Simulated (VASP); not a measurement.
Input of a VASP 6.6.1 run:

Contents of INCAR:

```
PREC     = Accurate       # precision mode
ENCUT    = 600            # plane-wave cutoff, eV
EDIFF    = 1E-6           # SCF threshold, eV
ISMEAR   = 0              # smearing method
SIGMA    = 0.05           # smearing width, eV
LREAL    = False          # projectors in reciprocal space
LASPH    = True           # aspherical terms in the spheres
NELM     = 120            # most SCF steps
ALGO     = Normal         # electronic algorithm
ISIF     = 2              # what is computed and relaxed
LWAVE    = False          # write WAVECAR
LCHARG   = False          # write CHGCAR
NBANDS   = 34             # bands
GGA_COMPAT= False
```

KPOINTS

```
Automatic mesh
0
Gamma
  6 6 4
```

File POSCAR:

```
SiO2
1.0
    4.8649246827      0.0000000000      0.0000000000
   -2.4324623414      4.2131483627      0.0000000000
    0.0000000000      0.0000000000      5.3638530568
Si O
3 6
Direct
    0.4579335499     -0.0130001266      0.3377388087
   -0.0064297627      0.4692832879      0.6644877524
    0.5467435489      0.5401731850     -0.0022265611
    0.4040785808      0.2474303020      0.1940415093
    0.6805564591      0.1324206151      0.5879194013
    0.8855705191      0.6230342816      0.8825015780
    0.2909219427      0.4453151326      0.7724238354
    0.1122226494      0.6949028127      0.4180147184
    0.6297265141      0.8631174645      0.1450989576
```

Potentials or basis: VASP PAW LDA potentials, release 64 (Si, O).

Run with:

```console
$ cat potpaw_LDA.64/Si/POTCAR potpaw_LDA.64/O/POTCAR > POTCAR
$ mpirun -np 1 vasp_std > vasp.out
```

Q: What does it give for the band gap on the k mesh?

A: 5.51 eV (least direct gap 5.72 eV).

Q: What does it give for the largest force?

A: 0.677 eV/Å.

Forces on the atoms (eV/Å):
```
Si   0.206  0.095 -0.068
Si  -0.047 -0.188 -0.131
Si  -0.165  0.107  0.244
O    0.170  0.221  0.029
O    0.168  0.215 -0.619
O   -0.051 -0.222 -0.115
O   -0.002 -0.115  0.170
O    0.240  0.094  0.385
O   -0.519 -0.207  0.106
```

Caveat: the cell differs from its parent crystal (atoms displaced along a vibrational mode); the cell stands under tension. A k mesh can miss the band edges.

Timing: the LDA single point behind this (9 atoms in its input) took 8.1 min of wall time on one MPI rank of virtual AMD Turin. The host was shared, so the time is rough.
